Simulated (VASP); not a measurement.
A run of VASP 6.6.1:

INCAR

```
PREC     = Accurate       # precision mode
ENCUT    = 500            # plane-wave cutoff, eV
EDIFF    = 1E-8           # SCF threshold, eV
ISMEAR   = 0              # smearing method
SIGMA    = 0.01           # smearing width, eV
LREAL    = F              # projectors in reciprocal space
LASPH    = T              # aspherical terms in the spheres
NELM     = 120            # most SCF steps
ALGO     = Normal         # electronic algorithm
ISIF     = 2              # what is computed and relaxed
LWAVE    = F              # write WAVECAR
LCHARG   = F              # write CHGCAR
GGA      = PE             # functional
IBRION   = 8              # ionic algorithm
NSW      = 1              # ionic steps
GGA_COMPAT= F
```

KPOINTS

```
regular mesh
0
Gamma
  12 12 12
```

The input POSCAR:

```
Si
1.0
    0.0000000000      2.7423878873      2.7423878873
    2.7423878873      0.0000000000      2.7423878873
    2.7423878873      2.7423878873      0.0000000000
Si
2
Direct
    0.0000000000      0.0000000000      0.0000000000
    0.2500000000      0.2500000000      0.2500000000
```

Potentials or basis: VASP PAW PBE potentials, release 64 (Si).

Run with:

```console
$ cat potpaw_PBE.64/Si/POTCAR > POTCAR
$ mpirun -np 1 vasp_std > vasp.out
```

Hardware: 1 thread of Intel Xeon 8259CL (shared host).

Q: Estimate the wall time of this run.

A: Wall time 3.3 min on 1 thread of Intel Xeon 8259CL, on a shared host, peak memory 0.29 GiB. Counts: scf iterations 28, k points 72.
